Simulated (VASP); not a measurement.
A run of VASP 6.6.1 is set up as follows.

File INCAR:

```
PREC = Accurate
ENCUT = 600
EDIFF = 1E-6
ISMEAR = -1
SIGMA = 0.05
LREAL = F
LASPH = T
NELM = 120
ALGO = Normal
ISIF = 2
LWAVE = F
LCHARG = F
GGA = RE
IVDW = 12
NBANDS = 16
GGA_COMPAT = F
```

The input KPOINTS:

```
Automatic mesh
0
Gamma
  10 10 10
```

The input POSCAR:

```
NbC
1.0
    0.0000000000      2.2148138792      2.2148138792
    2.2148138792      0.0000000000      2.2148138792
    2.2148138792      2.2148138792      0.0000000000
Nb C
1 1
Direct
    0.0000000000      0.0000000000      0.0000000000
    0.5000000000      0.5000000000      0.5000000000
```

Potentials or basis: VASP PAW PBE potentials, release 64 (Nb_sv, C).

Run with:

```console
$ cat potpaw_PBE.64/Nb_sv/POTCAR potpaw_PBE.64/C/POTCAR > POTCAR
$ mpirun -np 1 vasp_std > vasp.out
```

**Question.** Predict the pressure.

**Answer.** -0.7 GPa.

**Question.** What does it give for the dispersion energy per atom?

**Answer.** -0.954 eV.

Caveat: the PAW data sets were made with another functional, which shifts forces and pressure a little; pairwise dispersion overbinds metals, which lowers pressure and volume.

Run time: the revPBE+D3(BJ) single point behind this (2 atoms in its input) needed 39 s on one MPI rank of Intel Xeon Platinum 8259CL (Skylake/Cascade Lake). The host was shared, so the time is rough.
